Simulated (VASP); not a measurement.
Write the native input for VASP 6.6.1 that does the following.

```yaml
Task: relaxation of cell and atoms
Functional: PBE
Potentials_or_basis: VASP PAW PBE potentials, release 64 (Rb_sv, Os)
Cutoff: 600 eV
k_mesh: 16 × 16 × 16
Occupations: gaussian, width 0.1 eV
Spin: no spin polarisation
Dipole_correction: no
Further_INCAR_settings: ALGO = Fast; EDIFF = 1e-07; IBRION = 2; EDIFFG = -0.01; NSW = 100; ISIF = 3
```

The structure of RbOs2 lies in POSCAR:

```
RbOs2
1.0
   -2.1700331721      2.1700331721      3.9938617853
    2.1700331721     -2.1700331721      3.9938617853
    2.1700331721      2.1700331721     -3.9938617853
Rb Os
1 2
Direct
    0.0000000000      0.0000000000      0.0000000000
    0.6372535646      0.6372535646      0.0000000000
    0.3627464354      0.3627464354      0.0000000000
```

One way to write it, as run:

INCAR

```
SYSTEM = RbOs2
PREC     = Accurate       ! precision mode
ENCUT    = 600            ! plane-wave cutoff, eV
EDIFF    = 1E-7           ! SCF threshold, eV
ISMEAR   = 0              ! smearing method
SIGMA    = 0.1            ! smearing width, eV
LREAL    = .False.        ! projectors in reciprocal space
LASPH    = .True.         ! aspherical terms in the spheres
NELM     = 100            ! most SCF steps
ALGO     = Fast           ! electronic algorithm
ISIF     = 3              ! what is computed and relaxed
LWAVE    = .False.        ! write WAVECAR
LCHARG   = .False.        ! write CHGCAR
GGA      = PE             ! functional
IBRION   = 2              ! ionic algorithm
NSW      = 100            ! ionic steps
EDIFFG   = -0.01          ! ionic threshold
```

KPOINTS

```
regular mesh
0
Gamma
  16 16 16
  0 0 0
```

Potentials or basis: VASP PAW PBE potentials, release 64 (Rb_sv, Os).

Run with:

```bash
$ cat potpaw_PBE.64/Rb_sv/POTCAR potpaw_PBE.64/Os/POTCAR > POTCAR
$ mpirun -np 1 vasp_std > vasp.out
```

Results of the run:

| Item | Value |
| --- | --- |
| Energy gained by relaxing | 0.3 meV/atom |
| Ionic steps | 5 |
| Pressure after relaxing | 0.0 GPa |
| Band gap on the k mesh | zero (an odd number of electrons rules out a gap without spin polarisation) |

Caveat: spin-orbit coupling is left out, which moves the levels of the heavy elements.

It took 58 min on 1 thread of Oxide Virtual Turin-like Processor, on a shared host, peak memory 0.65 GiB.
